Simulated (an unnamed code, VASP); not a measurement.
## Ti2C5 in VASP and in the unnamed code

```
Ti C
1.0
     2.69579    0.00000    0.00000
    -1.34790    2.33462    0.00000
     0.00000    0.00000   10.47703
Ti C
2 5
Direct
  0.33333 0.66667 0.12359
  0.66667 0.33333 0.87641
  0.00000 0.00000 0.30891
  0.66667 0.33333 0.30664
  0.00000 0.00000 0.69109
  0.33333 0.66667 0.69336
  0.00000 0.00000 0.00000
```

Alike in both runs: functional PBE; k mesh 6 × 6 × 2; occupations gaussian, width 0.2 eV; no spin polarisation.

The unnamed code relaxed the structure, and its values are those at the end. VASP's run is a single point on that final structure, the one shown.

|  | VASP | unnamed code |
| --- | --- | --- |
| version | VASP 6.6.1 | unnamed code |
| potentials or method | VASP PAW PBE potentials, release 64 (Ti_sv, C) | scalar-relativistic, plane waves, PAW |
| plane-wave cutoff (eV) | 600 | 420 |
| valence electrons in the cell | 44 | 44 |

|  | VASP | unnamed code | unnamed code less VASP |
| --- | --- | --- | --- |
| gap on the k mesh at the Fermi level (eV) | none | none | - |
| pressure (GPa) | -0.4 | -0.3 | +0.05 |
| rms of the force components (eV/Å) | 0.025 | 0.027 | +0.0014 |

A gap of «none» marks a metal or a gap that the smearing closes.

The k mesh is coarse, so the values compare programs but aren't converged.

How long it took:

|  | VASP | unnamed code |
| --- | --- | --- |
| wall time | not given | 29 s |
| run on | 1 core | 1 thread |
| processor | Intel Xeon Platinum 8259CL (Skylake/Cascade Lake) | Intel Xeon Platinum 8259CL (Skylake/Cascade Lake) |
| launch command | `mpirun -np 1 vasp_std > vasp.out` | `dft run input.yaml --threads 1 --pin off --max-ram 2560MiB --backend cpu --events-out ev --progress --plain --runs-dir out` |

Each time is that of a single run on a host shared with other jobs, which can slow it. The unnamed code's time covers its whole relaxation, of 7 steps. The unnamed code was a development build. These times show the scale of the cost.
